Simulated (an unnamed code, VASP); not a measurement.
# Li15Nb16AlO48: VASP beside the unnamed code

```
Li Nb O Al
1.0
     5.18990    2.99639    9.34445
    -5.18990    2.99639    9.34445
     0.00000   -5.99278    9.34445
Li Nb O Al
15 16 48 1
Direct
  0.35596 0.35891 0.36218
  0.10785 0.11743 0.10659
  0.35943 0.36772 0.85820
  0.11796 0.11016 0.60338
  0.35846 0.86037 0.36621
  0.10947 0.61241 0.10705
  0.35676 0.87175 0.85536
  0.10739 0.61376 0.60613
  0.85698 0.36784 0.36020
  0.60733 0.11271 0.11019
  0.85757 0.36166 0.86813
  0.60891 0.11027 0.60963
  0.85980 0.86430 0.35957
  0.61911 0.60801 0.10140
  0.85457 0.85569 0.85824
  0.49913 0.50749 0.49153
  0.24953 0.24879 0.24860
  0.50306 0.49711 0.99850
  0.24247 0.26101 0.75334
  0.50114 0.01069 0.49791
  0.25083 0.74989 0.24492
  0.49551 0.99990 0.99977
  0.23881 0.76373 0.75878
  0.99949 0.50325 0.49628
  0.74459 0.25895 0.25341
  0.00414 0.50722 0.99520
  0.75781 0.24034 0.75172
  0.00088 0.99795 0.49673
  0.74597 0.76611 0.24482
  0.00298 0.01273 0.99643
  0.75000 0.74954 0.74880
  0.13821 0.32206 0.44598
  0.32288 0.44626 0.13425
  0.44543 0.13904 0.31994
  0.19604 0.06955 0.39133
  0.39014 0.19545 0.06921
  0.07038 0.38641 0.19877
  0.14279 0.31957 0.94226
  0.32577 0.44068 0.63285
  0.44737 0.13815 0.81925
  0.18969 0.07148 0.89360
  0.38233 0.18412 0.57883
  0.06507 0.39234 0.69620
  0.14500 0.81809 0.44430
  0.31654 0.94626 0.13746
  0.44996 0.64014 0.31216
  0.19492 0.57083 0.38914
  0.38821 0.69639 0.06531
  0.07009 0.88376 0.19645
  0.14514 0.81798 0.94337
  0.32662 0.93436 0.63979
  0.47394 0.62612 0.79983
  0.19333 0.57062 0.89349
  0.40348 0.68073 0.57826
  0.06951 0.88892 0.69468
  0.64225 0.31917 0.44613
  0.82985 0.43180 0.13526
  0.94885 0.13262 0.31940
  0.69201 0.06696 0.39403
  0.88299 0.18391 0.07903
  0.56784 0.39089 0.19425
  0.64378 0.31772 0.94741
  0.80126 0.46917 0.63064
  0.94440 0.14664 0.81525
  0.69595 0.06985 0.88790
  0.89105 0.19497 0.56893
  0.57697 0.39838 0.69547
  0.63472 0.79822 0.46516
  0.82370 0.93471 0.14122
  0.94962 0.63723 0.31896
  0.69259 0.56916 0.40601
  0.87983 0.68575 0.08125
  0.56414 0.89321 0.19668
  0.64008 0.82122 0.94600
  0.82134 0.94510 0.63947
  0.94486 0.64337 0.81960
  0.69781 0.56921 0.89295
  0.89187 0.69725 0.56886
  0.57004 0.88679 0.70050
  0.60321 0.60415 0.59999
```

Alike in both runs: functional PBE; k mesh 1 × 1 × 1; occupations fermi-dirac, width 0.01 eV; no spin polarisation.

The unnamed code relaxed the structure, and its values are those at the end. VASP's run is a single point on that final structure, the one shown.

|  | VASP | unnamed code |
| --- | --- | --- |
| version | VASP 6.6.1 | unnamed code |
| potentials or method | VASP PAW PBE potentials, release 64 (Li_sv, Nb_sv, O, Al) | plane-wave PAW DFT |
| plane-wave cutoff (eV) | 650 | 420 |
| valence electrons in the cell | 544 | 544 |

|  | VASP | unnamed code | unnamed code less VASP |
| --- | --- | --- | --- |
| gap on the k mesh at the Fermi level (eV) | 0.41 | 0.41 | +0.001 |
| rms of the force components (eV/Å) | 0.010 | 0.004 | -0.0066 |

Time and hardware:

- unnamed code: 82 s of wall time on 8 threads of an Arm Neoverse V2, started by `dft run input.yaml --threads 8 --pin off --max-ram 19783MiB --backend cpu --events-out ev --progress --plain --runs-dir out`.

Each run was timed once on a shared host, so it is rough. The unnamed code's time covers its whole relaxation, of 21 steps. The unnamed code was a development build. These times show the scale of the cost.
